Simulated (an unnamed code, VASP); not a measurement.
## Ga2O: VASP beside the unnamed code

```
CELL_PARAMETERS angstrom
2.87516 0.00000 0.00000
0.00000 4.07943 2.29322
0.00000 -4.07943 2.29322
ATOMIC_POSITIONS crystal
Ga 0.50000 0.40399 0.03885
Ga 0.50000 0.03885 0.40399
O 0.00000 0.22062 0.22062
```

Alike in both runs: functional PBE; k mesh 4 × 4 × 4; occupations gaussian, width 0.15 eV; no spin polarisation.

The unnamed code relaxed the structure, and its values are those at the end. VASP's run is a single point on that final structure, the one shown.

|  | VASP | unnamed code |
| --- | --- | --- |
| version | VASP 6.6.1 | unnamed code |
| potentials or method | VASP PAW PBE potentials, release 64 (Ga_d, O), cutoff 520 eV | scalar-relativistic, plane waves, PAW |
| valence electrons in the cell | 32 | 32 |

```csv
,VASP,unnamed code,unnamed code less VASP
gap on the k mesh at the Fermi level (eV),none,none,-
pressure (GPa),0.2,-0.1,-0.31
rms of the force components (eV/Å),0.026,0.004,-0.0222
```

A gap of «none» marks a metal or a gap that the smearing closes. The functional is the same, so the differences come from potentials, cutoffs and numerics.

The k mesh is coarse, so the values compare programs but aren't converged.

Cost of the runs:

- unnamed code: 18 s of wall time on 1 thread of an AMD EPYC 9R45 (Zen 5), started by `dft run input.yaml --threads 1 --pin off --max-ram 2560MiB --backend cpu --events-out ev --progress --plain --runs-dir out`.

Each run was timed once on a host shared with other jobs, which can slow it. The unnamed code's time covers its whole relaxation, of 16 steps. The unnamed code was a development build.
